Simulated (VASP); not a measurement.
Crystal: Ca11Mg5S16.

```
S Mg Ca
1.0
    10.98667    0.00000    0.00000
     0.00000   10.98667    0.00000
     0.00000    0.00000   10.98667
S Mg Ca
32 10 22
Cartesian
  2.7667 0.0318 0.0218
  2.7211 0.0007 5.5176
  2.7195 5.4930 0.0180
  2.7718 5.4723 5.4525
  8.2483 0.0416 0.0165
  8.2685 0.0080 5.5133
  8.2312 5.5022 0.0097
  8.2171 5.4875 5.5039
  0.0174 2.7169 10.9831
  0.0056 2.7438 5.4897
  0.0278 8.2211 10.9818
  10.9858 8.2445 5.4623
  5.4876 2.7293 0.0334
  5.4820 2.7190 5.4922
  5.4922 8.2353 10.9470
  5.4497 8.2741 5.5323
  10.9645 0.0321 2.7265
  10.9755 0.0081 8.2468
  10.9844 5.4989 2.7651
  0.0145 5.4953 8.2514
  5.4990 10.9470 2.7526
  5.5336 0.0188 8.2456
  5.5121 5.4947 2.7641
  5.4610 5.5000 8.2401
  2.7517 2.8005 2.7684
  2.7485 2.7072 8.2496
  2.7825 8.2192 2.7873
  2.7568 8.2197 8.2562
  8.2719 2.7363 2.7561
  8.2536 2.7129 8.2322
  8.2005 8.2203 2.7708
  8.2228 8.2283 8.2339
  10.9660 10.9665 0.0201
  10.9648 10.9785 5.4760
  5.5153 0.0109 5.5103
  2.7678 2.7323 10.9479
  2.7565 8.2618 0.0183
  2.7529 8.2410 5.5177
  8.2425 2.7469 5.5212
  2.7246 0.0236 8.2129
  5.4766 2.7044 2.7598
  5.5044 8.2529 8.2535
  10.9455 5.5029 0.0181
  0.0251 5.4710 5.4845
  5.4845 10.9756 10.9595
  5.4803 5.5282 0.0008
  5.4837 5.4987 5.4907
  2.7366 2.7489 5.5262
  8.2766 2.7782 0.0028
  8.2402 8.2460 10.9747
  8.2294 8.2394 5.4849
  2.7687 10.9716 2.7350
  2.7287 5.4670 2.7744
  2.7434 5.4644 8.2648
  8.2262 0.0144 2.7224
  8.2678 0.0016 8.1943
  8.2373 5.4634 2.7452
  8.2581 5.4633 8.2305
  10.9596 2.7306 2.7768
  10.9577 2.7415 8.2579
  0.0312 8.2136 2.7328
  10.9588 8.2489 8.2416
  5.4636 2.7418 8.2479
  5.4910 8.2275 2.7685
```

| Property | Result |
| --- | --- |
| Program | VASP 6.6.1 |
| Task | relaxation of volume and atoms at fixed shape |
| Functional | PBEsol |
| Potentials or basis | VASP PAW PBE potentials, release 64 (S, Mg, Ca_sv) |
| Cutoff | 600 eV |
| k mesh | 1 × 1 × 1, shifted |
| Occupations | fermi-dirac, width 0.05 eV |
| Spin | no spin polarisation |

At the start: pressure 0.7 GPa; volume 20.72 Å³/atom.

Q: Where does the relaxation end?

A: Over 10 steps the energy falls by 22.6 meV/atom and the volume is 20.82 Å³/atom (+0.5 %); space group P1 (No. 1, to 0.1 Å) before and after.

Step by step:
| step | energy change (eV) | largest force (eV/Å) | pressure (GPa) | volume (Å³) |
| --- | --- | --- | --- | --- |
| 1 | 0.0000 | 1.2194 | 0.71 | 1326.17 |
| 2 | -0.7825 | 0.7775 | -0.38 | 1343.90 |
| 3 | -1.0985 | 0.3179 | -1.39 | 1363.40 |
| 4 | -1.3636 | 0.2510 | 0.29 | 1327.08 |
| 5 | -1.3636 | 0.2510 | 0.30 | 1327.11 |
| 6 | -1.4148 | 0.1653 | 0.16 | 1329.80 |
| 7 | -1.4361 | 0.0956 | 0.02 | 1332.98 |
| 8 | -1.4437 | 0.0561 | -0.03 | 1334.10 |
| 9 | -1.4465 | 0.0467 | -0.08 | 1335.28 |
| 10 | -1.4482 | 0.0288 | 0.08 | 1332.17 |

Final structure:
```yaml
crystal:
  lattice:
    - [11.00321, 0.00000, 0.00000]
    - [0.00000, 11.00321, 0.00000]
    - [0.00000, 0.00000, 11.00321]
  atoms:
    - { symbol: S, position: [0.24103, 0.99862, 0.99159] }
    - { symbol: S, position: [0.24684, 0.99175, 0.50896] }
    - { symbol: S, position: [0.24881, 0.50115, 0.00001] }
    - { symbol: S, position: [0.24974, 0.50727, 0.50139] }
    - { symbol: S, position: [0.75842, 0.00045, 0.99937] }
    - { symbol: S, position: [0.75289, 0.00699, 0.50057] }
    - { symbol: S, position: [0.75031, 0.49949, 0.00036] }
    - { symbol: S, position: [0.74990, 0.49257, 0.50049] }
    - { symbol: S, position: [0.00890, 0.24040, 0.00123] }
    - { symbol: S, position: [0.99361, 0.23910, 0.49998] }
    - { symbol: S, position: [0.01074, 0.75914, 0.99963] }
    - { symbol: S, position: [0.00837, 0.76003, 0.50076] }
    - { symbol: S, position: [0.49159, 0.24825, 0.00794] }
    - { symbol: S, position: [0.50641, 0.23956, 0.49326] }
    - { symbol: S, position: [0.48934, 0.75154, 0.99323] }
    - { symbol: S, position: [0.49088, 0.75961, 0.50770] }
    - { symbol: S, position: [0.00066, 0.00003, 0.25127] }
    - { symbol: S, position: [0.00796, 0.99913, 0.74866] }
    - { symbol: S, position: [0.99975, 0.49885, 0.25059] }
    - { symbol: S, position: [0.00028, 0.50037, 0.75034] }
    - { symbol: S, position: [0.49944, 0.00618, 0.25901] }
    - { symbol: S, position: [0.49230, 0.99293, 0.74139] }
    - { symbol: S, position: [0.49986, 0.49271, 0.25146] }
    - { symbol: S, position: [0.49918, 0.50662, 0.74974] }
    - { symbol: S, position: [0.25828, 0.24882, 0.24316] }
    - { symbol: S, position: [0.25129, 0.24217, 0.75826] }
    - { symbol: S, position: [0.25130, 0.75026, 0.24874] }
    - { symbol: S, position: [0.25880, 0.75784, 0.75243] }
    - { symbol: S, position: [0.74160, 0.24973, 0.25729] }
    - { symbol: S, position: [0.74875, 0.24936, 0.74386] }
    - { symbol: S, position: [0.74871, 0.74969, 0.25066] }
    - { symbol: S, position: [0.74181, 0.75051, 0.74966] }
    - { symbol: Mg, position: [0.00480, 0.99986, 0.99860] }
    - { symbol: Mg, position: [0.00154, 0.99950, 0.50153] }
    - { symbol: Mg, position: [0.49836, 0.99981, 0.50199] }
    - { symbol: Mg, position: [0.25014, 0.24549, 0.00037] }
    - { symbol: Mg, position: [0.25006, 0.75431, 0.99704] }
    - { symbol: Mg, position: [0.25124, 0.75518, 0.50520] }
    - { symbol: Mg, position: [0.74864, 0.24603, 0.49893] }
    - { symbol: Mg, position: [0.24893, 0.99646, 0.74992] }
    - { symbol: Mg, position: [0.49966, 0.24724, 0.25218] }
    - { symbol: Mg, position: [0.49503, 0.75354, 0.74892] }
    - { symbol: Ca, position: [0.00227, 0.49982, 0.00039] }
    - { symbol: Ca, position: [0.00010, 0.49967, 0.50057] }
    - { symbol: Ca, position: [0.49472, 0.99980, 0.99839] }
    - { symbol: Ca, position: [0.49678, 0.49994, 0.00061] }
    - { symbol: Ca, position: [0.49954, 0.49956, 0.50063] }
    - { symbol: Ca, position: [0.25115, 0.24436, 0.50097] }
    - { symbol: Ca, position: [0.75005, 0.24856, 0.00170] }
    - { symbol: Ca, position: [0.75000, 0.75148, 0.99896] }
    - { symbol: Ca, position: [0.74827, 0.75302, 0.50121] }
    - { symbol: Ca, position: [0.24983, 0.99914, 0.25056] }
    - { symbol: Ca, position: [0.25091, 0.49988, 0.24940] }
    - { symbol: Ca, position: [0.25077, 0.50275, 0.75180] }
    - { symbol: Ca, position: [0.75015, 0.00169, 0.25228] }
    - { symbol: Ca, position: [0.75071, 0.99996, 0.74800] }
    - { symbol: Ca, position: [0.74863, 0.49776, 0.25155] }
    - { symbol: Ca, position: [0.74862, 0.49979, 0.74934] }
    - { symbol: Ca, position: [0.00037, 0.24704, 0.25072] }
    - { symbol: Ca, position: [0.00141, 0.24595, 0.75059] }
    - { symbol: Ca, position: [0.00285, 0.75215, 0.25024] }
    - { symbol: Ca, position: [0.00509, 0.75337, 0.75001] }
    - { symbol: Ca, position: [0.49893, 0.24685, 0.74927] }
    - { symbol: Ca, position: [0.49756, 0.75113, 0.25188] }
```

Caveat: the k points lie up to 0.57 Å⁻¹ apart in the final cell; the PAW data sets were made with another functional, which shifts forces and pressure a little.

The PBEsol cell relaxation behind this (64 atoms in its input) took 8.9 min (wall time) on one NVIDIA H100 GPU, with one MPI rank of Intel Xeon 8481C. Command: `mpirun -np 1 vasp_std > vasp.out`. The host was shared with other jobs.
